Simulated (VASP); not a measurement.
# SnHSe: single point with PBE

System: SnHSe, a wire with vacuum.

```
CELL_PARAMETERS angstrom
17.30000 0.00000 0.00000
0.00000 10.90000 0.00000
0.00000 0.00000 6.85061
ATOMIC_POSITIONS crystal
Sn 0.56067 0.43506 0.33602
Sn 0.65358 0.41664 0.85212
Sn 0.34642 0.41664 0.35212
Sn 0.43933 0.43506 0.83602
Se 0.67066 0.58680 0.15762
Se 0.44784 0.57437 0.17246
Se 0.55216 0.57437 0.67246
Se 0.32934 0.58680 0.65762
H 0.73250 0.48401 0.72127
H 0.26750 0.48401 0.22127
H 0.73527 0.51612 0.24532
H 0.26473 0.51612 0.74532
```

* Program: VASP 6.6.1
* Task: single point
* Functional: PBE
* Potentials or basis: VASP PAW PBE potentials, release 64 (Sn_d, Se, H)
* Cutoff: 520 eV
* k mesh: 1 × 1 × 5
* Occupations: gaussian, width 0.05 eV
* Spin: no spin polarisation

```yaml
Largest_force: 0.056 eV/Å
Band_gap_on_the_k_mesh: 2.66 eV
```

Forces on the atoms (eV/Å):
```
Sn   0.001 -0.031  0.000
Sn   0.007 -0.020  0.000
Sn  -0.007 -0.020  0.000
Sn  -0.001 -0.031  0.000
Se  -0.027  0.047 -0.016
Se   0.007  0.031 -0.003
Se  -0.007  0.031 -0.003
Se   0.027  0.047 -0.016
H   -0.002  0.002  0.002
H    0.002  0.002  0.002
H    0.034 -0.028  0.018
H   -0.034 -0.028  0.018
```

Levels at points of the mesh, in eV from the valence-band top:
```tsv
k point	band 38	band 39	band 40	band 41	band 42	band 43	band 44	band 45	band 46	band 47
(0.00, 0.00, 0.00)	-0.88	-0.62	-0.23	-0.13	-0.03	2.66	2.81	3.09	3.21	3.26
```

Wall time 13 min on 1 thread of AMD EPYC 7R43 64-Core Processor (Zen 3), with other jobs on the host, peak memory 1.2 GiB.

Caveat: spin-orbit coupling is left out, which moves the levels of the heavy elements.
